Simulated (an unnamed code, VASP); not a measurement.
# One calculation of TiO, two programs

File INCAR:

```
PREC = Accurate
ENCUT = 600
EDIFF = 1E-6
ISMEAR = -1
SIGMA = 0.1
LREAL = F
LASPH = T
NELM = 200
ALGO = Normal
ISIF = 2
LWAVE = F
LCHARG = T
ISPIN = 2
MAGMOM = 1 -1 -1 1 0 0 0 0
LORBIT = 11
LMAXMIX = 4
GGA = PE
LELF = T
LVHAR = T
NBANDS = 50
GGA_COMPAT = F
```

File KPOINTS:

```
Automatic mesh
0
Gamma
  1 1 1
```

POSCAR

```
TiO
1.0
    5.3348003182      0.0000000000      0.0000000000
    0.0000000000      5.3348003182      0.0000000000
    0.0000000000      0.0000000000      2.6674001591
Ti O
4 4
Direct
   -0.0038039220      0.0072549020      0.0152549020
   -0.0018431370      0.4926666670      0.0187058820
    0.4913333330      0.0017647060      0.0161960780
    0.4958823530      0.4937647060      0.0177647060
    0.2465882350      0.2453333330      0.5230196080
    0.2598431370      0.7509803920      0.5273333330
    0.7513725490      0.2555294120      0.5233333330
    0.7461960780      0.7514509800      0.5123529410
```

Input for the unnamed code:

```yaml
crystal:
  lattice:
    - [5.3348003182, 0.0, 0.0]
    - [0.0, 5.3348003182, 0.0]
    - [0.0, 0.0, 2.6674001591]
  atoms:
    - { symbol: Ti, position: [-0.003803922, 0.007254902, 0.015254902], spin: 1.0 }
    - { symbol: O, position: [0.246588235, 0.245333333, 0.523019608] }
    - { symbol: Ti, position: [-0.001843137, 0.492666667, 0.018705882], spin: -1.0 }
    - { symbol: O, position: [0.259843137, 0.750980392, 0.527333333] }
    - { symbol: Ti, position: [0.491333333, 0.001764706, 0.016196078], spin: -1.0 }
    - { symbol: O, position: [0.751372549, 0.255529412, 0.523333333] }
    - { symbol: Ti, position: [0.495882353, 0.493764706, 0.017764706], spin: 1.0 }
    - { symbol: O, position: [0.746196078, 0.75145098, 0.512352941] }
hamiltonian:
  xc: pbe
  pseudopotentials: { kind: paw }
kpoints:
  mp_grid: { grid: [1, 1, 1], shift: [0, 0, 0] }
magnetization:
  spin_polarized: true
scf:
  occupations: { method: fermi_dirac }
```

Alike in both runs: task single point; functional PBE; k mesh 1 × 1 × 1; collinear spin.

|  | VASP | unnamed code |
| --- | --- | --- |
| version | VASP 6.6.1 | unnamed-code development build ahead of 0.2.0 |
| potentials or method | VASP PAW PBE potentials, release 64 (Ti_sv, O) | PAW (an earlier, plane waves, scalar-relativistic |
| plane-wave cutoff (eV) | 600 | 930 |
| occupations | fermi-dirac, width 0.1 eV | fermi-dirac |

|  | VASP | unnamed code | unnamed code less VASP |
| --- | --- | --- | --- |
| net moment per atom (μB) | 0.00 | 0.00 | 0.000 |
| size of the moment on the site where the two differ most (μB) | 0.22 | 0.30 | +0.080 |

Site moments also hang on the region over which each program counts them. The unnamed code's warnings: seeded moment not kept, stability check not made.

The k mesh is coarse, so the values compare programs but aren't converged.
